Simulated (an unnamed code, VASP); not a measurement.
# SnGe2: VASP beside the unnamed code

```
CELL_PARAMETERS angstrom
5.07199 0.00000 0.00000
-2.53600 4.39248 0.00000
0.00000 0.00000 2.94537
ATOMIC_POSITIONS crystal
Sn 0.00000 0.00000 0.00000
Ge 0.66667 0.33333 0.50000
Ge 0.33333 0.66667 0.50000
```

Change from the starting cell: species swapped into the ZrTi2 type (P6/mmm, No. 191).

Alike in both runs: functional PBE; k mesh 4 × 4 × 6; occupations gaussian, width 0.2 eV; no spin polarisation.

The unnamed code relaxed the structure, and its values are those at the end. VASP's run is a single point on that final structure, the one shown.

|  | VASP | unnamed code |
| --- | --- | --- |
| version | VASP 6.6.1 | unnamed code |
| potentials or method | VASP PAW PBE potentials, release 64 (Sn_d, Ge_d) | scalar-relativistic, plane waves, PAW |
| plane-wave cutoff (eV) | 500 | 420 |
| valence electrons in the cell | 42 | 42 |

```tsv
	VASP	unnamed code	unnamed code less VASP
gap on the k mesh at the Fermi level (eV)	none	none	-
pressure (GPa)	-0.2	-0.1	+0.06
```

A gap of «none» marks a metal or a gap that the smearing closes.

Time and hardware:

|  | VASP | unnamed code |
| --- | --- | --- |
| wall time | not given | 36 s |
| run on | 1 core | 1 thread |
| processor | Intel Xeon 8259CL | Intel Xeon at 2.5 GHz (Skylake/Cascade Lake) |
| launch command | `mpirun -np 1 vasp_std > vasp.out` | `dft run input.yaml --threads 1 --pin off --max-ram 2560MiB --backend cpu --events-out ev --progress --plain --runs-dir out` |

Each time is that of a single run on a shared host, so it is rough. The unnamed code's time covers its whole relaxation, of 7 steps. The unnamed code was a development build. These times show the scale of the cost.
